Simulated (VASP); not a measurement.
# WF2: single point with PBE

WF2:

```
CELL_PARAMETERS angstrom
5.87852 0.00000 0.00000
0.00000 5.87852 0.00000
0.00000 0.00000 2.47696
ATOMIC_POSITIONS crystal
W 0.00000 0.00000 0.00000
W 0.50000 0.50000 0.50000
F 0.24635 0.24635 0.00000
F 0.75365 0.75365 0.00000
F 0.74635 0.25365 0.50000
F 0.25365 0.74635 0.50000
```

```
Program             : VASP 6.6.1
Task                : single point
Functional          : PBE
Potentials or basis : VASP PAW PBE potentials, release 64 (W_sv, F)
Cutoff              : 520 eV
k mesh              : 6 × 6 × 14
Occupations         : gaussian, width 0.1 eV
Spin                : collinear spin
Starting moments    : [0.25, 0.25, 0.02, 0.02, 0.02, 0.02] μB
Fixed moment        : 1 μB
```

```yaml
Pressure: 1.3 GPa
Largest_force: 0.151 eV/Å
Net_moment: 1.00 μB per cell
Site_moments: W +0.39; F +0.01 μB
Valence_electrons_inside_the_program's_atomic_spheres: W 11.92; F 6.07
```

Forces in eV/Å, atoms in the order of the input:
```
W    0.000  0.000  0.000
W    0.000  0.000  0.000
F    0.107  0.107  0.000
F   -0.107 -0.107  0.000
F    0.107 -0.107  0.000
F   -0.107  0.107  0.000
```

Stress tensor (GPa, compression positive):
```
0.86 0.00 0.00
0.00 0.86 0.00
0.00 0.00 2.15
```

Wall time 9.8 min on 1 thread of AMD EPYC (Zen 3) (shared host), peak memory 0.46 GiB.

Caveat: the total moment is fixed, so each spin has its own Fermi level and the state may be an excited one.
